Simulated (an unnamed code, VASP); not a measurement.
**One calculation of Sn3Te2O, two programs**

The input INCAR:

```
PREC = Accurate ; ENCUT = 600
EDIFF = 1E-7 ; ISMEAR = 0
SIGMA = 0.1 ; LREAL = False
LASPH = True ; NELM = 80
ALGO = Normal ; ISIF = 3
LWAVE = False ; LCHARG = False
GGA = PE ; IBRION = 2
NSW = 100 ; EDIFFG = -0.01
```

Contents of KPOINTS:

```
regular mesh
0
Gamma
  6 6 6
```

Contents of POSCAR:

```
Sn3Te2O
1.0
    3.3635370061      1.9419389959      3.8763886603
   -3.3635370061      1.9419389959      3.8763886603
    0.0000000000     -3.8838779918      3.8763886603
Sn Te O
3 2 1
Direct
    0.0000000000      0.5000000000      0.5000000000
    0.5000000000      0.0000000000      0.5000000000
    0.5000000000      0.5000000000      0.0000000000
    0.8718300882      0.8718300882      0.8718300882
    0.1281699118      0.1281699118      0.1281699118
    0.5000000000      0.5000000000      0.5000000000
```

Input for the unnamed code:

```yaml
crystal:
  lattice:
    - [3.3635370061, 1.9419389959, 3.8763886603]
    - [-3.3635370061, 1.9419389959, 3.8763886603]
    - [0.0, -3.8838779918, 3.8763886603]
  atoms:
    - { symbol: Sn, position: [0.0, 0.5, 0.5] }
    - { symbol: Sn, position: [0.5, 0.0, 0.5] }
    - { symbol: Sn, position: [0.5, 0.5, 0.0] }
    - { symbol: Te, position: [0.8718300882, 0.8718300882, 0.8718300882] }
    - { symbol: Te, position: [0.1281699118, 0.1281699118, 0.1281699118] }
    - { symbol: O, position: [0.5, 0.5, 0.5] }
basis:
  ecutwfc: 420
kpoints:
  mp_grid: { grid: [6, 6, 6] }
hamiltonian:
  xc: pbe
scf:
  occupations: { method: gaussian, width: 0.1 }
output:
  forces: true
  stress: true
  eigenvalues: true
relax:
  adjacent_minimum: "off"
  f_tol: 0.01
  max_steps: 80
  cell: { stress_tol: 0.05 }
```

Change from the starting cell: species swapped into the Li2ZnCu3 type (R-3m, No. 166).

Alike in both runs: task relaxation of cell and atoms; functional PBE; k mesh 6 × 6 × 6; occupations gaussian, width 0.1 eV; no spin polarisation.

|  | VASP | unnamed code |
| --- | --- | --- |
| version | VASP 6.6.1 | unnamed code |
| potentials or method | VASP PAW PBE potentials, release 64 (Sn_d, Te, O) | scalar-relativistic, plane waves, PAW |
| plane-wave cutoff (eV) | 600 | 420 |
| valence electrons in the cell | 60 | 80 |

The unnamed code gave:

| Item | Value |
| --- | --- |
| gap on the k mesh at the Fermi level, each at its own relaxed structure (eV) | none |
| relaxed volume (Å³/atom) | 25.48 |
| relaxed length of the cell vector where the two differ most in proportion (Å) | 5.498 |

Question: Estimate VASP's values.

Answer: gap on the k mesh at the Fermi level, each at its own relaxed structure (eV): none; relaxed volume (Å³/atom): 25.46; relaxed length of the cell vector where the two differ most in proportion (Å): 5.497.

A gap of «none» marks a metal or a gap that the smearing closes. VASP's potentials hold 60 valence electrons a cell and the unnamed code's 80, so a difference there can come from the potentials and not from the codes.

Spin-orbit coupling is off throughout.

Run times:

|  | unnamed code | VASP |
| --- | --- | --- |
| wall time | 141 s | not given |
| run on | 1 thread | 1 core |
| processor | Intel Xeon at 2.5 GHz (Skylake/Cascade Lake) | Intel Xeon 6975P-C (Granite Rapids) |
| launch command | `dft run input.yaml --threads 1 --pin off --max-ram 2560MiB --backend cpu --events-out ev --progress --plain --runs-dir out` | `mpirun -np 1 vasp_std > vasp.out` |

Each run was timed once on a shared host, so it is rough. The unnamed code's time covers its whole relaxation, of 4 steps. The unnamed code was a development build. These times show the scale of the cost.
